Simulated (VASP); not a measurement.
A run of VASP 6.6.1:

INCAR

```
SYSTEM = Cu2O
  PREC = Accurate
  ENCUT = 600
  EDIFF = 1E-6
  ISMEAR = 0
  SIGMA = 0.02
  LREAL = .FALSE.
  LASPH = .TRUE.
  NELM = 120
  ALGO = Normal
  ISIF = 2
  LWAVE = .FALSE.
  LCHARG = .TRUE.
  GGA = PE
  LELF = .TRUE.
  LVHAR = .TRUE.
  NBANDS = 37
  GGA_COMPAT = .FALSE.
```

The input KPOINTS:

```
Automatic mesh
0
G
  12 12 12
  0 0 0
```

File POSCAR:

```
Cu2O
1.0
    4.2981895441      0.0000000000      0.0000000000
    0.0000000000      4.2981895441      0.0000000000
    0.0000000000      0.0000000000      4.2981895441
Cu O
4 2
Direct
    0.2500000000      0.2500000000      0.2500000000
    0.2500000000      0.7500000000      0.7500000000
    0.7500000000      0.7500000000      0.2500000000
    0.7500000000      0.2500000000      0.7500000000
    0.0000000000      0.0000000000      0.0000000000
    0.5000000000      0.5000000000      0.5000000000
```

Potentials or basis: VASP PAW PBE potentials, release 64 (Cu, O).

The run is started by

```console
$ cat potpaw_PBE.64/Cu/POTCAR potpaw_PBE.64/O/POTCAR > POTCAR
$ mpirun -np 1 vasp_std > vasp.out
```

Hardware: 1 thread of Oxide Virtual Turin-like Processor, with other jobs on the host.

Q: How long does it take, and how much memory?

A: Run time: 5.8 min on 1 thread of Oxide Virtual Turin-like Processor (shared host), peak memory 0.32 GiB. Counts: scf iterations 15, k points 84.
